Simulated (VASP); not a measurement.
Write the native input for VASP 6.6.1 that does the following.

```yaml
Task: single point
Functional: PBEsol
Potentials_or_basis: VASP PAW PBE potentials, release 64 (Ag)
Cutoff: 500 eV
k_mesh: 9 × 9 × 9
Occupations: gaussian, width 0.1 eV
Spin: no spin polarisation
Dipole_correction: no
Further_INCAR_settings: ALGO = Normal; EDIFF = 1e-06; NBANDS = 12
```

The structure of Ag lies in POSCAR:

```
Ag
1.0
    1.4332219758      0.8274710935      2.3352082680
   -1.4332219758      0.8274710935      2.3352082680
    0.0000000000     -1.6549421870      2.3352082680
Ag
1
Direct
    0.0000000000      0.0000000000      0.0000000000
```

One way to write it, as run:

INCAR

```
SYSTEM = Ag
PREC = Accurate
ENCUT = 500
EDIFF = 1E-6
ISMEAR = 0
SIGMA = 0.1
LREAL = .FALSE.
LASPH = .TRUE.
NELM = 120
ALGO = Normal
ISIF = 2
LWAVE = .FALSE.
LCHARG = .TRUE.
GGA = PS
LELF = .TRUE.
LVHAR = .TRUE.
NBANDS = 12
GGA_COMPAT = .FALSE.
```

KPOINTS

```
regular mesh
0
G
  9 9 9
  0 0 0
```

Potentials or basis: VASP PAW PBE potentials, release 64 (Ag).

Command:

```sh
$ cat potpaw_PBE.64/Ag/POTCAR > POTCAR
$ mpirun -np 1 vasp_std > vasp.out
```

It gave:

| Quantity | Value |
| --- | --- |
| Pressure | -0.1 GPa |

Caveat: the PAW data sets were made with another functional, which shifts forces and pressure a little.

Run time: 19 s on 1 thread of Intel Xeon 8259CL, on a shared host, peak memory 0.15 GiB.
